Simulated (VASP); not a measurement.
# LiBH3 in VASP: further runs

Runs on LiBH3. Level: PBE. Tasks: single point, relaxation of cell and atoms.

All numbers are computed with VASP 6.6.1; they aren't measurements. Logs are shortened: lines on timing, memory, paths and dates and some standing lists are left out, and cuts for length are marked.

### 1 The cell of the first run

It takes space group Pm-3m (No. 221, cubic). Conventional cell: a = 3.087 Å, b = 3.087 Å, c = 3.087 Å, α = 90.00°, β = 90.00°, γ = 90.00°. Li (site symmetry m-3m) has 12 H at 2.18 Å and 8 B at 2.67 Å within 2.9 Å. Within 2.1 Å of B (site symmetry m-3m) lie 6 H at 1.54 Å. H (site symmetry 4/mmm) has 2 B at 1.54 Å and 4 Li at 2.18 Å and 8 H at 2.18 Å within 2.2 Å.

### 2 Single point, PBE

Contents of INCAR:

```
ALGO = Normal ; EDIFF = 1E-7
ENCUT = 520 ; GGA = PE
ISIF = 2 ; ISMEAR = 0
LASPH = T ; LCHARG = F
LREAL = F ; LWAVE = F
NBANDS = 12 ; NELM = 100
PREC = Accurate ; SIGMA = 0.1
```

Contents of KPOINTS:

```
k-points
0
Gamma
  12 12 12
```

Contents of POSCAR:

```
LiBH3
1.0
    3.0865930517      0.0000000000      0.0000000000
    0.0000000000      3.0865930517      0.0000000000
    0.0000000000      0.0000000000      3.0865930517
Li B H
1 1 3
Direct
    0.5000000000      0.5000000000      0.5000000000
    0.0000000000      0.0000000000      0.0000000000
    0.0000000000      0.5000000000      0.0000000000
    0.5000000000      0.0000000000      0.0000000000
    0.0000000000      0.0000000000      0.5000000000
```

Potentials or basis: VASP PAW PBE potentials, release 64 (Li_sv, B, H).

The run is started by

```console
cat potpaw_PBE.64/Li_sv/POTCAR potpaw_PBE.64/B/POTCAR potpaw_PBE.64/H/POTCAR > POTCAR
mpirun -np 1 vasp_std > vasp.out
```

OUTCAR:

```text
EDIFF = 1E-7
   ENCUT = 520
   GGA = PE
   ISIF = 2
   ISMEAR = 0
   LASPH = T
   LREAL = F
   NELM = 100
   PREC = Accurate

 ion  position               nearest neighbor table
   1  0.500  0.500  0.500-
   2  0.000  0.000  0.000-
   3  0.000  0.500  0.000-
   4  0.500  0.000  0.000-
   5  0.000  0.000  0.500-

  LATTYP: Found a simple cubic cell.
 ALAT       =     3.0865930517

  Lattice vectors:

 A1 = (   3.0865930517,   0.0000000000,   0.0000000000)
 A2 = (   0.0000000000,   3.0865930517,   0.0000000000)
 A3 = (   0.0000000000,   0.0000000000,   3.0865930517)

Analysis of symmetry for initial positions (statically):
=====================================================================
 Subroutine PRICEL returns:
 Original cell was already a primitive cell.

 Routine SETGRP: Setting up the symmetry group for a
 simple cubic supercell.

 Subroutine GETGRP returns: Found 48 space group operations
 (whereof 48 operations were pure point group operations)
 out of a pool of 48 trial point group operations.

The static configuration has the point symmetry O_h .

Analysis of symmetry for dynamics (positions and initial velocities):
=====================================================================
 Subroutine PRICEL returns:
 Original cell was already a primitive cell.

 Routine SETGRP: Setting up the symmetry group for a
 simple cubic supercell.

 Subroutine GETGRP returns: Found 48 space group operations
 (whereof 48 operations were pure point group operations)
 out of a pool of 48 trial point group operations.

The dynamic configuration has the point symmetry O_h .

 Subroutine INISYM returns: Found 48 space group operations
 (whereof 48 operations are pure point group operations),
 and found     1 'primitive' translations

----------------------------------------------------------------------------------------

                                     Primitive cell

  volume of cell :      29.4061

  direct lattice vectors                    reciprocal lattice vectors
     3.086593052  0.000000000  0.000000000     0.323981809  0.000000000  0.000000000
     0.000000000  3.086593052  0.000000000     0.000000000  0.323981809  0.000000000
     0.000000000  0.000000000  3.086593052     0.000000000  0.000000000  0.323981809

  length of vectors
     3.086593052  3.086593052  3.086593052     0.323981809  0.323981809  0.323981809

  position of ions in fractional coordinates (direct lattice)
     0.500000000  0.500000000  0.500000000
     0.000000000  0.000000000  0.000000000
     0.000000000  0.500000000  0.000000000
     0.500000000  0.000000000  0.000000000
     0.000000000  0.000000000  0.500000000

  ion indices of the primitive-cell ions
   primitive index   ion index
                 1           1
                 2           2
                 3           3
                 4           4
                 5           5

----------------------------------------------------------------------------------------

 KPOINTS: k-points

Automatic generation of k-mesh.
 Grid dimensions read from file:
 generate k-points for:   12   12   12

 Generating k-lattice:

  Cartesian coordinates                     Fractional coordinates (reciprocal lattice)
     0.026998484  0.000000000  0.000000000     0.083333333  0.000000000  0.000000000
     0.000000000  0.026998484  0.000000000     0.000000000  0.083333333  0.000000000
     0.000000000  0.000000000  0.026998484     0.000000000  0.000000000  0.083333333

  Length of vectors
     0.026998484  0.026998484  0.026998484

  Shift w.r.t. Gamma in fractional coordinates (k-lattice)
     0.000000000  0.000000000  0.000000000

 Subroutine IBZKPT returns following result:
 ===========================================

 Found     84 irreducible k-points:

 Following reciprocal coordinates:
            Coordinates               Weight
  0.000000  0.000000  0.000000      1.000000
  0.083333  0.000000  0.000000      6.000000
  0.166667  0.000000  0.000000      6.000000
  0.250000  0.000000  0.000000      6.000000
  0.333333  0.000000  0.000000      6.000000
  0.416667  0.000000  0.000000      6.000000
[... 16 lines left out ...]
  0.333333  0.333333  0.000000     12.000000
  0.416667  0.333333  0.000000     24.000000
 [... further k-points ...]
   k-points           NKPTS =     84   k-points in BZ     NKDIM =     84   number of bands    NBANDS=     12
   number of dos      NEDOS =    301   number of ions     NIONS =      5
   total plane-waves  NPLWV =  13824
   dimension x,y,z NGX =    24 NGY =   24 NGZ =   24
   dimension x,y,z NGXF=    48 NGYF=   48 NGZF=   48
   ions per type =               1   1   3
   NGX,Y,Z   is equivalent  to a cutoff of  12.93, 12.93, 12.93 a.u.
   NGXF,Y,Z  is equivalent  to a cutoff of  25.85, 25.85, 25.85 a.u.
 SYSTEM =  unknown system
   PREC   = accura    normal or accurate (medium, high low for compatibility)
   ISTART =      0    job   : 0-new  1-cont  2-samecut
[... 28 lines left out ...]
  volume/ion in A,a.u.               =       5.88        39.69
  Fermi-wavevector in a.u.,A,eV,Ry     =   1.103256  2.084852 16.560655  1.217174
  Thomas-Fermi vector in A             =   2.239711
   LORBIT       =      0    0 simple, 1 ext, 2 COOP (PROOUT), +10 PAW based schemes
   GGA     = PE    functional components
   LHFCALC =     F    Hartree Fock is set to
   AEXX    =    0.0000 exact exchange contribution
   IVDW    =     0    specifies the selected vdW correction
   LEPSILON=     F    determine dielectric tensor
   LRPA    =     F    only Hartree local field effects (RPA)
 non-spin polarized calculation
 Gauss-broadening in eV      SIGMA  =   0.10
  energy-cutoff  :      520.00
  volume of cell :       29.41
 maximum number of plane-waves:       840
 NGX is ok and might be reduce to    24

 number of electron       9.0000002 magnetization

 Free energy of the ion-electron system (eV)
  ---------------------------------------------------
  ext. energy  EPLUGINS =         0.00000000
  ---------------------------------------------------
  free energy    TOTEN  =       -17.44021533 eV

  energy without entropy =      -17.43742962  energy(sigma->0) =      -17.43882247

 E-fermi :   4.4720     XC(G=0):  -9.7757

 val. band max:        4.4624659058   @ k =   0.0833   0.0000   0.0000
 cond. band min:       4.4835918445   @ k =   0.2500   0.0833   0.0833
 fundamental gap:      0.0211259387
 Fermi energy:         4.4719977814

 k-point     1 :       0.0000    0.0000    0.0000
  band No.  band energies     occupation
      1     -43.5869      2.00000
      2      -9.3087      2.00000
      3       2.8997      2.00000
      4       2.8997      2.00000
      5       4.3935      1.73308
      6       4.3935      1.73308
      7       4.3935      1.73308
      8      11.4306      0.00000
      9      16.2152      0.00000
     10      16.2152      0.00000
     11      16.2152      0.00000
     12      21.7590      0.00000

 k-point     2 :       0.0833    0.0000    0.0000
  band No.  band energies     occupation
      1     -43.5866      2.00000
      2      -9.2303      2.00000
      3       1.6303      2.00000
      4       2.9453      2.00000
      5       4.4625      1.10723
      6       4.4625      1.10723
      7       5.7112      0.00000
      8      11.5671      0.00000
      9      15.8374      0.00000
     10      15.9742      0.00000
     11      15.9742      0.00000
     12      20.6505      0.00000

 k-point     3 :       0.1667    0.0000    0.0000
  band No.  band energies     occupation
      1     -43.5854      2.00000
      2      -8.9976      2.00000
      3      -0.0519      2.00000
      4       3.0748      2.00000
      5       4.6617      0.00730
      6       4.6617      0.00730
      7       7.4584      0.00000
      8      12.0531      0.00000
      9      15.0106      0.00000
     10      15.2909      0.00000
     11      15.2909      0.00000
     12      18.9382      0.00000
[... 286 lines left out ...]
 k-point    23 :       0.3333    0.3333    0.0000
  band No.  band energies     occupation
      1     -43.5777      2.00000
      2      -6.8712      2.00000
      3      -2.8771      2.00000
      4      -1.3272      2.00000
      5       6.0636      0.00000
      6       7.8454      0.00000
      7       8.2988      0.00000
      8      12.8799      0.00000
      9      13.5451      0.00000
     10      14.1312      0.00000
     11      15.1983      0.00000
     12      17.7672      0.00000

 k-point    24 :       0.4167    0.3333    0.0000
  band No.  band energies     occupation
      1     -43.5766      2.00000
      2      -6.2857      2.00000
      3      -3.4896      2.00000
      4      -1.6231      2.00000
      5       6.2890      0.00000
      6       7.3475      0.00000
      7       8.4611      0.00000
      8      12.5662      0.00000
      9      13.3131      0.00000
     10      14.1355      0.00000
     11      16.3534      0.00000
     12      17.6928      0.00000

 [... further k-points ...]
[... 5 lines left out ...]
  --------------------------------------------------------------------------------------
  -------------------------------------------------------------------------------------
  Total       -0.0650960     -0.0650960     -0.0650960     -0.0000000     -0.0000000      0.0000000
  in kB       -3.5467182     -3.5467182     -3.5467182     -0.0000000     -0.0000000      0.0000000
  external PRESSURE =      -3.5467182 kB  Pullay stress =       0.0000000 kB

 VOLUME and BASIS-vectors are now :
 -----------------------------------------------------------------------------
  energy-cutoff  :      520.00
  volume of cell :       29.41
      direct lattice vectors                 reciprocal lattice vectors
     3.086593052  0.000000000  0.000000000     0.323981809  0.000000000  0.000000000
     0.000000000  3.086593052  0.000000000     0.000000000  0.323981809  0.000000000
     0.000000000  0.000000000  3.086593052     0.000000000  0.000000000  0.323981809

 POSITION                                       TOTAL-FORCE (eV/Angst)
 -----------------------------------------------------------------------------------
      1.54330      1.54330      1.54330         0.000000      0.000000      0.000000
      0.00000      0.00000      0.00000         0.000000      0.000000      0.000000
      0.00000      1.54330      0.00000         0.000000      0.000000      0.000000
      1.54330      0.00000      0.00000         0.000000      0.000000      0.000000
      0.00000      0.00000      1.54330         0.000000      0.000000      0.000000
 -----------------------------------------------------------------------------------
    total drift:                                0.000000      0.000000     -0.000000

  FREE ENERGIE OF THE ION-ELECTRON SYSTEM (eV)
  ---------------------------------------------------
  free  energy   TOTEN  =       -17.4402153324 eV

  energy  without entropy=      -17.4374296154  energy(sigma->0) =      -17.43882247
```

It took 13 s on 1 thread of Intel Xeon Platinum 8488C (Sapphire Rapids), shared host; peak memory 0.15 GiB.

What came out:

```
Free energy            : -17.4402 eV
Band gap on the k mesh : zero (an odd number of electrons rules out a gap without spin polarisation)
```

Levels at points of the mesh, in eV from the Fermi level:
| k point | band 1 | band 2 | band 3 | band 4 | band 5 | band 6 | band 7 | band 8 |
| --- | --- | --- | --- | --- | --- | --- | --- | --- |
| (0.00, 0.00, 0.00) | -48.06 | -13.78 | -1.57 | -1.57 | -0.08 | -0.08 | -0.08 | 6.96 |
| (0.50, 0.00, 0.00) | -48.05 | -11.85 | -8.87 | -0.79 | 1.26 | 1.26 | 6.02 | 7.93 |
| (0.50, 0.50, 0.00) | -48.05 | -9.03 | -8.17 | -8.17 | 1.74 | 2.16 | 4.92 | 7.74 |
| (0.50, 0.50, 0.50) | -48.04 | -7.00 | -7.00 | -7.00 | -4.68 | 1.39 | 1.39 | 1.39 |

Caveat: the cutoff is under 1.25 times the usual one of these potentials, so pressure, stress and relaxed cells hold a basis-set (Pulay) error; an odd number of electrons without spin polarisation forces a metal; a magnetic or distorted state may lie lower.

### 3 Single point, PBE

Contents of INCAR:

```
PREC     = Accurate       # precision mode
ENCUT    = 520            # plane-wave cutoff, eV
EDIFF    = 1E-7           # SCF threshold, eV
ISMEAR   = 0              # smearing method
SIGMA    = 0.1            # smearing width, eV
LREAL    = False          # projectors in reciprocal space
LASPH    = True           # aspherical terms in the spheres
NELM     = 60             # most SCF steps
ALGO     = Normal         # electronic algorithm
ISIF     = 2              # what is computed and relaxed
LWAVE    = False          # write WAVECAR
LCHARG   = False          # write CHGCAR
GGA      = PE             # functional
NBANDS   = 20             # bands
```

Contents of KPOINTS:

```
Automatic mesh
0
Gamma
  6 6 6
```

Contents of POSCAR:

```
LiBH3
1.0
   -2.1902433047      3.0930071064      2.1741786754
    2.1902433047     -3.0930071064      2.1741786754
    2.1902433047      3.0930071064     -2.1741786754
Li B H
2 2 6
Direct
    0.2499546735      0.4999546735      0.7500000000
    0.7500453265      0.5000453265      0.2500000000
    0.0000000000      0.0000000000      0.0000000000
    0.5000000000      0.0000000000      0.5000000000
    0.2467648320      0.9967648320      0.2500000000
    0.7484051270      0.5000000000      0.7484051270
    0.2515948730      0.0000000000      0.7515948730
    0.7532351680      0.0032351680      0.7500000000
    0.2515948730      0.5000000000      0.2515948730
    0.7484051270      0.0000000000      0.2484051270
```

Potentials or basis: VASP PAW PBE potentials, release 64 (Li_sv, B, H).

The run is started by

```console
cat potpaw_PBE.64/Li_sv/POTCAR potpaw_PBE.64/B/POTCAR potpaw_PBE.64/H/POTCAR > POTCAR
mpirun -np 1 vasp_std > vasp.out
```

It took 35 s on 1 thread of Intel Xeon Platinum 8488C (Sapphire Rapids), shared host; peak memory 0.19 GiB.

It converged, with:

```
Free energy            : -34.8664 eV
Largest force          : 0.013 eV/Å
Band gap on the k mesh : zero (bands 9 and 10 overlap by 3.10 eV)
```

Forces in eV/Å, atoms in the order of the input:
```
Li   0.000  0.000  0.001
Li   0.000  0.000 -0.001
B    0.000  0.000  0.000
B    0.000  0.000  0.000
H    0.000  0.000  0.013
H    0.000  0.008  0.000
H    0.000 -0.008  0.000
H    0.000  0.000 -0.013
H    0.000 -0.008  0.000
H    0.000  0.008  0.000
```

Levels at points of the mesh, in eV from the Fermi level:
```tsv
k point	band 5	band 6	band 7	band 8	band 9	band 10	band 11	band 12	band 13	band 14
(0.00, 0.00, 0.00)	-6.96	-6.94	-4.67	-1.57	-1.54	-0.09	-0.07	-0.04	1.37	1.41
(0.50, 0.00, 0.00)	-5.84	-5.83	-5.81	-5.80	-1.62	-1.62	5.50	5.58	5.59	5.67
(0.00, 0.50, 0.00)	-8.85	-8.15	-8.14	-0.78	1.25	1.28	1.76	2.18	4.93	6.01
(0.50, 0.50, 0.00)	-5.81	-5.81	-5.78	-5.78	-1.60	-1.60	5.52	5.52	5.59	5.59
(0.50, 0.50, 0.50)	-8.84	-8.18	-8.10	-0.77	1.26	1.28	1.77	2.16	4.89	6.04
```

Caveat: the cutoff is under 1.25 times the usual one of these potentials, so pressure, stress and relaxed cells hold a basis-set (Pulay) error.

### 4 Relaxation of cell and atoms, PBE

Contents of INCAR:

```
PREC = Accurate
ENCUT = 600
EDIFF = 1E-7
ISMEAR = 0
SIGMA = 0.1
LREAL = F
LASPH = T
NELM = 100
ALGO = Normal
ISIF = 3
LWAVE = F
LCHARG = F
GGA = PE
IBRION = 2
NSW = 100
EDIFFG = -0.01
```

Contents of KPOINTS:

```
Automatic mesh
0
Gamma
  12 12 12
```

Contents of POSCAR:

```
LiBH3
1.0
    3.0884245581      0.0000000000      0.0000000000
    0.0000000000      3.0884245581      0.0000000000
    0.0000000000      0.0000000000      3.0884245581
Li B H
1 1 3
Direct
    0.5000000000      0.5000000000      0.5000000000
    0.0000000000      0.0000000000      0.0000000000
    0.0000000000      0.5000000000      0.0000000000
    0.5000000000      0.0000000000      0.0000000000
    0.0000000000      0.0000000000      0.5000000000
```

The run is started by

```console
cat potpaw_PBE.64/Li_sv/POTCAR potpaw_PBE.64/B/POTCAR potpaw_PBE.64/H/POTCAR > POTCAR
mpirun -np 1 vasp_std > vasp.out
```

Wall time 25 s (1 thread of Intel Xeon Platinum 8488C (Sapphire Rapids), shared host); peak memory 0.17 GiB.

The run converged. Its results:

| Quantity | Value |
| --- | --- |
| Free energy | -17.4423 eV |
| Relaxed volume | 5.88 Å³/atom |
| Relaxed cell | a = 3.086 Å, b = 3.086 Å, c = 3.086 Å, α = 90.00°, β = 90.00°, γ = 90.00° |
| Space group after relaxing (to 0.1 Å) | Pm-3m (No. 221) |
| Energy gained by relaxing | 0.0 meV/atom |
| Ionic steps | 2 |
| Pressure after relaxing | -0.2 GPa |
| Band gap on the k mesh | zero (an odd number of electrons rules out a gap without spin polarisation) |

The path:
| step | energy change (eV) | largest force (eV/Å) | pressure (GPa) | volume (Å³) |
| --- | --- | --- | --- | --- |
| 1 | 0.0000 | 0.0000 | -0.44 | 29.46 |
| 2 | -0.0001 | 0.0000 | -0.24 | 29.39 |

Final structure:
```cif
data_structure
_symmetry_space_group_name_H-M 'P 1'
_symmetry_Int_Tables_number 1
_cell_length_a 3.0860
_cell_length_b 3.0860
_cell_length_c 3.0860
_cell_angle_alpha 90.000
_cell_angle_beta 90.000
_cell_angle_gamma 90.000
_cell_volume 29.39
loop_
_atom_site_label
_atom_site_type_symbol
_atom_site_fract_x
_atom_site_fract_y
_atom_site_fract_z
_atom_site_occupancy
Li1 Li 0.50000 0.50000 0.50000 1
B1 B 0.00000 0.00000 0.00000 1
H1 H 0.00000 0.50000 0.00000 1
H2 H 0.50000 0.00000 0.00000 1
H3 H 0.00000 0.00000 0.50000 1
```

Levels at points of the mesh, in eV from the Fermi level:
| k point | band 1 | band 2 | band 3 | band 4 | band 5 | band 6 | band 7 | band 8 |
| --- | --- | --- | --- | --- | --- | --- | --- | --- |
| (0.00, 0.00, 0.00) | -48.06 | -13.79 | -1.57 | -1.57 | -0.08 | -0.08 | -0.08 | 6.96 |
| (0.50, 0.00, 0.00) | -48.05 | -11.85 | -8.88 | -0.79 | 1.26 | 1.26 | 6.02 | 8.00 |
| (0.50, 0.50, 0.00) | -48.04 | -9.03 | -8.17 | -8.17 | 1.74 | 2.16 | 4.92 | 7.75 |
| (0.50, 0.50, 0.50) | -48.04 | -7.01 | -7.01 | -7.01 | -4.68 | 1.39 | 1.39 | 1.39 |

Caveat: the cutoff is under 1.25 times the usual one of these potentials, so pressure, stress and relaxed cells hold a basis-set (Pulay) error; an odd number of electrons without spin polarisation forces a metal; a magnetic or distorted state may lie lower.

### 5 Overview

| task | cell | k mesh | cutoff (eV) | gap on the mesh (eV) |
| --- | --- | --- | --- | --- |
| single point | a = 3.087 Å, 5 atoms, atomic positions A | 12 × 12 × 12 | 520 | none |
| single point | a = 4.369 Å, angles 119.8, 89.9, 120.3°, 10 atoms, atomic positions B | 6 × 6 × 6 | 520 | none |
| relaxation of cell and atoms | relaxed from a = 3.088 Å, 5 atoms, atomic positions A | 12 × 12 × 12 | 600 | none |

Alike in all rows: level PBE; potentials or basis VASP PAW PBE potentials, release 64 (Li_sv, B, H); no spin polarisation; smearing gaussian 0.1 eV.

Caveats: the cutoff is under 1.25 times the usual one of these potentials, so pressure, stress and relaxed cells hold a basis-set (Pulay) error; an odd number of electrons without spin polarisation forces a metal (at least some runs); a magnetic or distorted state may lie lower (at least some runs).

Absolute energies hang on the potentials; compare differences alone.

The gap in the log of VASP goes by the Fermi energy; the results here count the filled bands.